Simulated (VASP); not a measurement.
# Co (Im-3m) in VASP: further runs, part 2 of 2

VASP 6.6.1. The steps go on from the part before.

**4. Single point, BLYP (volume scaled by 1.12)**

Contents of INCAR:

```
SYSTEM = Co
PREC = Accurate
ENCUT = 520
EDIFF = 1E-6
ISMEAR = -1
SIGMA = 0.1
LREAL = .False.
LASPH = .True.
NELM = 80
ALGO = Normal
ISIF = 2
LWAVE = .False.
LCHARG = .False.
GGA = B5
ALDAX = 1.0
AGGAX = 1.0
AGGAC = 1.0
ALDAC = 0.0
NBANDS = 10
```

Contents of KPOINTS:

```
Automatic mesh
0
Gamma
  18 18 18
  0 0 0
```

Contents of POSCAR:

```
Co
1.0
   -1.4577711837      1.4577711837      1.4577711837
    1.4577711837     -1.4577711837      1.4577711837
    1.4577711837      1.4577711837     -1.4577711837
Co
1
Direct
    0.0000000000      0.0000000000      0.0000000000
```

Potentials or basis: VASP PAW PBE potentials, release 64 (Co).

The run is started by

```bash
cat potpaw_PBE.64/Co/POTCAR > POTCAR
mpirun -np 1 vasp_std > vasp.out
```

OUTCAR:

```text
SYSTEM = Co
   PREC = Accurate
   ENCUT = 520
   EDIFF = 1E-6
   ISMEAR = -1
   LREAL = .False.
   LASPH = .True.
   NELM = 80
   ISIF = 2
   GGA = B5

 ion  position               nearest neighbor table
   1  0.000  0.000  0.000-

  LATTYP: Found a body centered cubic cell.
 ALAT       =     2.9155423674

  Lattice vectors:

 A1 = (  -1.4577711837,   1.4577711837,   1.4577711837)
 A2 = (   1.4577711837,  -1.4577711837,   1.4577711837)
 A3 = (   1.4577711837,   1.4577711837,  -1.4577711837)

Analysis of symmetry for initial positions (statically):
=====================================================================
 Subroutine PRICEL returns:
 Original cell was already a primitive cell.

 Routine SETGRP: Setting up the symmetry group for a
 body centered cubic supercell.

 Subroutine GETGRP returns: Found 48 space group operations
 (whereof 48 operations were pure point group operations)
 out of a pool of 48 trial point group operations.

The static configuration has the point symmetry O_h .

Analysis of symmetry for dynamics (positions and initial velocities):
=====================================================================
 Subroutine PRICEL returns:
 Original cell was already a primitive cell.

 Routine SETGRP: Setting up the symmetry group for a
 body centered cubic supercell.

 Subroutine GETGRP returns: Found 48 space group operations
 (whereof 48 operations were pure point group operations)
 out of a pool of 48 trial point group operations.

The dynamic configuration has the point symmetry O_h .

 Subroutine INISYM returns: Found 48 space group operations
 (whereof 48 operations are pure point group operations),
 and found     1 'primitive' translations

----------------------------------------------------------------------------------------

                                     Primitive cell

  volume of cell :      12.3916

  direct lattice vectors                    reciprocal lattice vectors
    -1.457771184  1.457771184  1.457771184     0.000000000  0.342989356  0.342989356
     1.457771184 -1.457771184  1.457771184     0.342989356  0.000000000  0.342989356
     1.457771184  1.457771184 -1.457771184     0.342989356  0.342989356  0.000000000

  length of vectors
     2.524933756  2.524933756  2.524933756     0.485060199  0.485060199  0.485060199

  position of ions in fractional coordinates (direct lattice)
     0.000000000  0.000000000  0.000000000

  ion indices of the primitive-cell ions
   primitive index   ion index
                 1           1

----------------------------------------------------------------------------------------

 KPOINTS: Automatic mesh

Automatic generation of k-mesh.
 Grid dimensions read from file:
 generate k-points for:   18   18   18

 Generating k-lattice:

  Cartesian coordinates                     Fractional coordinates (reciprocal lattice)
     0.000000000  0.019054964  0.019054964     0.055555556  0.000000000  0.000000000
     0.019054964  0.000000000  0.019054964     0.000000000  0.055555556  0.000000000
     0.019054964  0.019054964  0.000000000     0.000000000  0.000000000  0.055555556

  Length of vectors
     0.026947789  0.026947789  0.026947789

  Shift w.r.t. Gamma in fractional coordinates (k-lattice)
     0.000000000  0.000000000  0.000000000

 Subroutine IBZKPT returns following result:
 ===========================================

 Found    195 irreducible k-points:

 Following reciprocal coordinates:
            Coordinates               Weight
  0.000000  0.000000  0.000000      1.000000
  0.055556  0.000000  0.000000     12.000000
  0.111111  0.000000  0.000000     12.000000
  0.166667  0.000000  0.000000     12.000000
  0.222222  0.000000  0.000000     12.000000
  0.277778  0.000000  0.000000     12.000000
[... 16 lines left out ...]
  0.333333  0.111111 -0.000000     48.000000
  0.388889  0.111111 -0.000000     48.000000
 [... further k-points ...]
   k-points           NKPTS =    195   k-points in BZ     NKDIM =    195   number of bands    NBANDS=     10
   number of dos      NEDOS =    301   number of ions     NIONS =      1
   total plane-waves  NPLWV =   8000
   dimension x,y,z NGX =    20 NGY =   20 NGZ =   20
   dimension x,y,z NGXF=    40 NGYF=   40 NGZF=   40
   ions per type =               1
   NGX,Y,Z   is equivalent  to a cutoff of  13.17, 13.17, 13.17 a.u.
   NGXF,Y,Z  is equivalent  to a cutoff of  26.34, 26.34, 26.34 a.u.
 SYSTEM =  Co
   PREC   = accura    normal or accurate (medium, high low for compatibility)
   ISTART =      0    job   : 0-new  1-cont  2-samecut
   ICHARG =      2    charge: 1-file 2-atom 10-const
   ISPIN  =      1    spin polarized calculation?
   LNONCOLLINEAR =      F non collinear calculations
   LSORBIT =      F    spin-orbit coupling
   LASPH  =      T    aspherical Exc in radial PAW
   ENCUT  =  520.0 eV  38.22 Ry    6.18 a.u.   4.69  4.69  4.69*2*pi/ulx,y,z
   NELM   =     80;   NELMIN=  2; NELMDL= -5     # of ELM steps
   EDIFF  = 0.1E-05   stopping-criterion for ELM
   LREAL  =      F    real-space projection
   EDIFFG = 0.1E-04   stopping-criterion for IOM
   NSW    =      0    number of steps for IOM
   IBRION =     -1    ionic relax: 0-MD 1-quasi-New 2-CG
   NFREE  =      0    steps in history (QN), initial steepest desc. (CG)
   ISIF   =      2    stress and relaxation
   ISYM   =      2    0-nonsym 1-usesym 2-fastsym
   POTIM  = 0.5000    time-step for ionic-motion
   TEBEG  =    0.0;   TEEND  =   0.0 temperature during run
   PSTRESS=    0.0 pullay stress
   NELECT =       9.0000    total number of electrons
   NUPDOWN=      -1.0000    fix difference up-down
   EMIN   =  10.00;   EMAX   =-10.00  energy-range for DOS
   EFERMI =   0.00;   METHOD = LEGACY
   ISMEAR =    -1;   SIGMA  =   0.10  broadening in eV -4-tet -1-fermi 0-gaus
   EFERMI_NEDOS =   21; number of points for ismear=-14 and -15
   IALGO  =     38    algorithm
   IMIX   =      4    mixing-type and parameters
     AMIX     =   0.40;   BMIX     =  1.00
     AMIX_MAG =   1.60;   BMIX_MAG =  1.00
  volume/ion in A,a.u.               =      12.39        83.62
  Fermi-wavevector in a.u.,A,eV,Ry     =   1.471566  2.780856 29.463491  2.165505
  Thomas-Fermi vector in A             =   2.586686
   LORBIT       =      0    0 simple, 1 ext, 2 COOP (PROOUT), +10 PAW based schemes
   GGA     = B5    functional components
   LHFCALC =     F    Hartree Fock is set to
   AEXX    =    0.0000 exact exchange contribution
   IVDW    =     0    specifies the selected vdW correction
   LEPSILON=     F    determine dielectric tensor
   LRPA    =     F    only Hartree local field effects (RPA)
 non-spin polarized calculation
  energy-cutoff  :      520.00
  volume of cell :       12.39
 maximum number of plane-waves:       370
   NGX =  9   NGY =  9   NGZ =  9

 number of electron       9.0000007 magnetization

 Free energy of the ion-electron system (eV)
  ---------------------------------------------------
  ext. energy  EPLUGINS =         0.00000000
  ---------------------------------------------------
  free energy    TOTEN  =        -5.61378482 eV

  energy without entropy =       -5.48158676  energy(sigma->0) =       -5.54768579

 E-fermi :   8.7078     XC(G=0): -12.0696

 val. band max:        8.7060067273   @ k =  -0.3333  -0.3889   0.0556
 cond. band min:       8.7094537905   @ k =   0.2222   0.0556   0.0556
 fundamental gap:      0.0034470632
 Fermi energy:         8.7078131966

 k-point     1 :       0.0000    0.0000    0.0000
  band No.  band energies     occupation
      1       0.9505      2.00000
      2       7.2460      2.00000
      3       7.2460      2.00000
      4       7.2460      2.00000
      5       8.4802      1.81379
      6       8.4802      1.81379
      7      33.5321      0.00000
      8      33.5321      0.00000
      9      33.5321      0.00000
     10      38.0944      0.00000

 k-point     2 :       0.0556    0.0000    0.0000
  band No.  band energies     occupation
      1       1.0686      2.00000
      2       7.2181      2.00000
      3       7.2442      2.00000
      4       7.3017      2.00000
      5       8.4517      1.85660
      6       8.4823      1.81018
      7      32.5659      0.00000
      8      33.3176      0.00000
      9      33.3771      0.00000
     10      36.9007      0.00000
[... 274 lines left out ...]
 k-point    24 :       0.3889    0.1111   -0.0000
  band No.  band energies     occupation
      1       5.1686      2.00000
      2       6.4269      2.00000
      3       7.8215      1.99972
      4       8.4116      1.90164
      5       8.8339      0.44170
      6      10.5250      0.00000
      7      16.0634      0.00000
      8      24.1146      0.00000
      9      27.0909      0.00000
     10      32.7416      0.00000

 [... further k-points ...]
[... 5 lines left out ...]
  --------------------------------------------------------------------------------------
  -------------------------------------------------------------------------------------
  Total       -1.3546162     -1.3546162     -1.3546162      0.0000000      0.0000000      0.0000000
  in kB     -175.1454180   -175.1454180   -175.1454180      0.0000000      0.0000000      0.0000000
  external PRESSURE =    -175.1454180 kB  Pullay stress =       0.0000000 kB

 VOLUME and BASIS-vectors are now :
 -----------------------------------------------------------------------------
  energy-cutoff  :      520.00
  volume of cell :       12.39
      direct lattice vectors                 reciprocal lattice vectors
    -1.457771184  1.457771184  1.457771184     0.000000000  0.342989356  0.342989356
     1.457771184 -1.457771184  1.457771184     0.342989356  0.000000000  0.342989356
     1.457771184  1.457771184 -1.457771184     0.342989356  0.342989356  0.000000000

 POSITION                                       TOTAL-FORCE (eV/Angst)
 -----------------------------------------------------------------------------------
      0.00000      0.00000      0.00000        -0.000000      0.000000      0.000000
 -----------------------------------------------------------------------------------
    total drift:                                0.000000     -0.000000      0.000000

  FREE ENERGIE OF THE ION-ELECTRON SYSTEM (eV)
  ---------------------------------------------------
  free  energy   TOTEN  =        -5.6137848210 eV

  energy  without entropy=       -5.4815867641  energy(sigma->0) =       -5.54768579
```

OSZICAR:

```text
N       E                     dE             d eps       ncg     rms          rms(c)
DAV:   1     0.237380786927E+02    0.23738E+02   -0.40915E+03  3924   0.101E+03
DAV:   2    -0.591052244194E+01   -0.29649E+02   -0.28553E+02  3978   0.149E+02
DAV:   3    -0.661788281679E+01   -0.70736E+00   -0.69656E+00  4338   0.288E+01
DAV:   4    -0.662776249899E+01   -0.98797E-02   -0.98746E-02  4766   0.306E+00
DAV:   5    -0.662805547347E+01   -0.29297E-03   -0.29296E-03  4670   0.462E-01    0.820E+00
DAV:   6    -0.593558460211E+01    0.69247E+00   -0.14962E+01  4278   0.538E+01    0.447E+00
DAV:   7    -0.562706284195E+01    0.30852E+00   -0.25438E+00  4282   0.210E+01    0.939E-01
DAV:   8    -0.561585416776E+01    0.11209E-01   -0.17955E-02  5834   0.129E+00    0.323E-01
DAV:   9    -0.561377430144E+01    0.20799E-02   -0.26797E-03  5798   0.364E-01    0.668E-02
DAV:  10    -0.561378452773E+01   -0.10226E-04   -0.13697E-05  4172   0.362E-02    0.240E-02
DAV:  11    -0.561378482102E+01   -0.29329E-06   -0.79406E-07  4272   0.121E-02
   1 F= -.56137848E+01 E0= -.55476858E+01  d E =-.132198E+00
```

stdout:

```text
POSCAR found type information on POSCAR Co
 POSCAR found :  1 types and       1 ions
 scaLAPACK will be used
 -----------------------------------------------------------------------------
|                                                                             |
|                                                                             |
|     You enforced a specific xc type in the INCAR file but a different       |
|     I HOPE YOU KNOW WHAT YOU ARE DOING!                                     |
|                                                                             |
 -----------------------------------------------------------------------------

 LDA part: xc-table for (Slater(with rela. corr.)+VWN5), standard interpolation
 POSCAR, INCAR and KPOINTS ok, starting setup
 FFT: planning ... GRIDC
 FFT: planning ... GRID_SOFT
 FFT: planning ... GRID
 WAVECAR not read
 entering main loop
```

It took 18 s on 1 thread of Intel Xeon 6975P-C, shared host; peak memory 0.14 GiB.

What came out:

| Item | Value |
| --- | --- |
| Free energy | -5.6138 eV |
| Pressure | -17.5 GPa |

Caveat: the cell differs from its parent crystal (volume scaled by 1.12); the PAW data sets were made with another functional, which shifts forces and pressure a little; the run has no spin polarisation. Spin polarisation is off, so any magnetic state and its effect on volume and gap are missing.

**5. Relaxation of cell and atoms, BLYP**

This run uses another cell than the first one, of 11.07 Å³/atom, 0.962 times its volume.

Contents of INCAR:

```
PREC = Accurate
ENCUT = 600
EDIFF = 1E-6
ISMEAR = -1
SIGMA = 0.1
LREAL = False
LASPH = True
NELM = 100
ALGO = Normal
ISIF = 3
LWAVE = False
LCHARG = False
GGA = B5
ALDAX = 1.0
AGGAX = 1.0
AGGAC = 1.0
ALDAC = 0.0
IBRION = 2
NSW = 80
EDIFFG = -0.01
```

Contents of KPOINTS:

```
regular mesh
0
Gamma
  16 16 16
```

Contents of POSCAR:

```
Co
1.0
   -1.4041371717      1.4041371717      1.4041371717
    1.4041371717     -1.4041371717      1.4041371717
    1.4041371717      1.4041371717     -1.4041371717
Co
1
Direct
    0.0000000000      0.0000000000      0.0000000000
```

Potentials or basis: VASP PAW PBE potentials, release 64 (Co).

The run is started by

```bash
cat potpaw_PBE.64/Co/POTCAR > POTCAR
mpirun -np 1 vasp_std > vasp.out
```

OUTCAR:

```text
PREC = Accurate
   ENCUT = 600
   EDIFF = 1E-6
   ISMEAR = -1
   LREAL = False
   LASPH = True
   NELM = 100
   ISIF = 3
   GGA = B5
   IBRION = 2
   NSW = 80
   EDIFFG = -0.01

 ion  position               nearest neighbor table
   1  0.000  0.000  0.000-

  LATTYP: Found a body centered cubic cell.
 ALAT       =     2.8082743434

  Lattice vectors:

 A1 = (  -1.4041371717,   1.4041371717,   1.4041371717)
 A2 = (   1.4041371717,  -1.4041371717,   1.4041371717)
 A3 = (   1.4041371717,   1.4041371717,  -1.4041371717)

Analysis of symmetry for initial positions (statically):
=====================================================================
 Subroutine PRICEL returns:
 Original cell was already a primitive cell.

 Routine SETGRP: Setting up the symmetry group for a
 body centered cubic supercell.
[... 242 lines left out ...]

  energy without entropy =       -5.57988354  energy(sigma->0) =       -5.63800102

 E-fermi :  10.2924     XC(G=0): -12.7130

 val. band max:       10.2921791478   @ k =   0.3125   0.1250   0.0000
 cond. band min:      10.2936718201   @ k =  -0.4375   0.5000   0.3125
 fundamental gap:      0.0014926723
 Fermi energy:        10.2924054098

 k-point     1 :       0.0000    0.0000    0.0000
  band No.  band energies     occupation
      1       1.8412      2.00000
      2       8.5750      2.00000
      3       8.5750      2.00000
      4       8.5750      2.00000
      5      10.0254      1.87045
      6      10.0254      1.87045
      7      36.2434      0.00000
      8      36.2434      0.00000
[... 243 lines left out ...]
 k-point    24 :       0.2500    0.1875    0.0000
  band No.  band energies     occupation
      1       6.2113      2.00000
      2       7.7385      2.00000
      3       8.1191      2.00000
      4       9.7922      1.98664
      5      10.2762      1.08080
      6      11.6871      0.00000
      7      22.7377      0.00000
      8      24.8117      0.00000

 [... further k-points ...]
[... 5 lines left out ...]
  --------------------------------------------------------------------------------------
  -------------------------------------------------------------------------------------
  Total        0.0006790      0.0006790      0.0006790     -0.0000000      0.0000000     -0.0000000
  in kB        0.0984887      0.0984887      0.0984887     -0.0000000      0.0000000     -0.0000000
  external PRESSURE =       0.0984887 kB  Pullay stress =       0.0000000 kB
[... 16 lines left out ...]
  FREE ENERGIE OF THE ION-ELECTRON SYSTEM (eV)
  ---------------------------------------------------
  free  energy   TOTEN  =        -5.6961184998 eV

  energy  without entropy=       -5.5798835404  energy(sigma->0) =       -5.63800102

 reached required accuracy - stopping structural energy minimisation
```

CONTCAR:

```text
Co
   1.00000000000000
    -1.4029803922999560    1.4029803922999560    1.4029803922999560
     1.4029803922999560   -1.4029803922999560    1.4029803922999560
     1.4029803922999560    1.4029803922999560   -1.4029803922999560
  Co
     1
Direct
     0.0000000000000000    0.0000000000000000    0.0000000000000000

  0.00000000E+00  0.00000000E+00  0.00000000E+00
```

Run time: 28 s. Hardware: 1 thread of Intel Xeon 6975P-C, shared host; peak memory 0.14 GiB.

What came out:

```yaml
Free_energy: -5.6961 eV
Relaxed_volume: 11.05 Å³/atom
Relaxed_cell: a = 2.430 Å, b = 2.430 Å, c = 2.430 Å, α = 109.47°, β = 109.47°, γ = 109.47°
Space_group_after_relaxing_to_0.05_Å: Im-3m (No. 229)
Energy_gained_by_relaxing: 0.0 meV/atom
Ionic_steps: 3
Pressure_after_relaxing: 0.0 GPa
```

Final structure:
```
Co
1.0
    -1.40298    1.40298    1.40298
     1.40298   -1.40298    1.40298
     1.40298    1.40298   -1.40298
Co
1
Direct
  0.00000 0.00000 0.00000
```

Caveat: the PAW data sets were made with another functional, which shifts forces and pressure a little; the run has no spin polarisation. Spin polarisation is off, so any magnetic state and its effect on volume and gap are missing.

**6. Single point, BLYP**

This run uses another cell than the first one, of 11.06 Å³/atom, 0.962 times its volume.

Contents of INCAR:

```
SYSTEM = Co
PREC     = Accurate       ! precision mode
ENCUT    = 520            ! plane-wave cutoff, eV
EDIFF    = 1E-6           ! SCF threshold, eV
ISMEAR   = -1             ! smearing method
SIGMA    = 0.1            ! smearing width, eV
LREAL    = .FALSE.        ! projectors in reciprocal space
LASPH    = .TRUE.         ! aspherical terms in the spheres
NELM     = 60             ! most SCF steps
ALGO     = Normal         ! electronic algorithm
ISIF     = 2              ! what is computed and relaxed
LWAVE    = .FALSE.        ! write WAVECAR
LCHARG   = .TRUE.         ! write CHGCAR
GGA      = B5             ! functional
ALDAX    = 1.0          
AGGAX    = 1.0          
AGGAC    = 1.0          
ALDAC    = 0.0          
LELF     = .TRUE.         ! ELF
LVHAR    = .TRUE.       
NBANDS   = 10             ! bands
```

Contents of KPOINTS:

```
Automatic mesh
0
G
  26 26 26
  0 0 0
```

Contents of POSCAR:

```
Co
1.0
   -1.4037292630      1.4037292630      1.4037292630
    1.4037292630     -1.4037292630      1.4037292630
    1.4037292630      1.4037292630     -1.4037292630
Co
1
Direct
    0.0000000000      0.0000000000      0.0000000000
```

Potentials or basis: VASP PAW PBE potentials, release 64 (Co).

The run is started by

```bash
cat potpaw_PBE.64/Co/POTCAR > POTCAR
mpirun -np 1 vasp_std > vasp.out
```

It took 36 s on 1 thread of Intel Xeon 6975P-C, shared host; peak memory 0.17 GiB.

It converged, with:

```yaml
Free_energy: -5.6958 eV
Pressure: -0.2 GPa
```

Levels at points of the mesh, in eV from the Fermi level:
```csv
k point,band 1,band 2,band 3,band 4,band 5,band 6,band 7,band 8,band 9,band 10
"(0.00, 0.00, 0.00)",-8.44,-1.71,-1.71,-1.71,-0.27,-0.27,25.94,25.94,25.94,31.26
"(0.50, 0.00, 0.00)",-4.31,-2.75,-0.31,-0.09,0.68,0.85,7.39,19.00,20.28,24.20
"(0.50, 0.50, 0.50)",-3.96,-3.96,0.59,0.59,0.59,10.08,10.08,10.08,16.33,16.33
```

Caveat: the PAW data sets were made with another functional, which shifts forces and pressure a little; the run has no spin polarisation.

**7. The runs side by side**

```csv
task,cell,k mesh,cutoff (eV),gap on the mesh (eV),pressure (GPa)
single point,"a = 2.463 Å, angles 109.5°, 1 atom",18 × 18 × 18,520,none,-7.4
single point,"a = 2.495 Å, angles 109.5°, 1 atom",18 × 18 × 18,520,none,-13.1
single point,"a = 2.525 Å, angles 109.5°, 1 atom",18 × 18 × 18,520,none,-17.5
relaxation of cell and atoms,"relaxed from a = 2.432 Å, angles 109.5°, 1 atom",16 × 16 × 16,600,none,0.0
single point,"a = 2.431 Å, angles 109.5°, 1 atom",26 × 26 × 26,520,none,-0.2
```

Alike in all rows: level BLYP; potentials or basis VASP PAW PBE potentials, release 64 (Co); no spin polarisation; smearing fermi-dirac 0.1 eV.

Caveats: the PAW data sets were made with another functional, which shifts forces and pressure a little; the run has no spin polarisation.

Absolute energies hang on the potentials; compare differences alone.
